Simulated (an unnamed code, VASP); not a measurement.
# One calculation of InAsS4, two programs

```
CELL_PARAMETERS angstrom
4.10402 0.00000 0.00000
0.00000 4.10402 0.00000
0.00000 0.00000 6.91198
ATOMIC_POSITIONS crystal
In 0.00000 0.00000 0.00000
As 0.50000 0.50000 0.50000
S 0.00000 0.00000 0.60384
S 0.50000 0.50000 0.10520
S 0.50000 0.50000 0.89480
S 0.00000 0.00000 0.39616
```

Change from the starting cell: species swapped into the CeDyC4 type (P4/mmm, No. 123).

Alike in both runs: task relaxation of cell and atoms; functional PBE; k mesh 4 × 4 × 4; occupations gaussian, width 0.1 eV; no spin polarisation.

```csv
,VASP,unnamed code
version,VASP 6.6.1,unnamed code
potentials or method,"VASP PAW PBE potentials, release 64 (In_d, As, S), cutoff 600 eV","scalar-relativistic, plane waves, PAW"
valence electrons in the cell,42,52
```

|  | VASP | unnamed code | unnamed code less VASP |
| --- | --- | --- | --- |
| relaxed volume (Å³/atom) | 36.36 | 23.36 | -12.992 |
| relaxed cell length with the largest relative difference (Å) | 4.359 | 3.728 | -0.6316 |

One of these differences is far larger than is usual between the two programs; its cause wasn't traced. VASP's potentials hold 42 valence electrons a cell and the unnamed code's 52, so a difference there can come from the potentials and not from the codes.

Noted on VASP's run: the volume moved by over 15 %.

Time and hardware:

- unnamed code: 86 s of wall time on 1 thread of an Intel Xeon Platinum 8488C (Sapphire Rapids), started by `dft run input.yaml --threads 1 --pin off --max-ram 2560MiB --backend cpu --events-out ev --progress --plain --runs-dir out`.

Each run was timed once on a shared host, so it is rough. The unnamed code's time covers its whole relaxation, of 17 steps. The unnamed code was a development build.
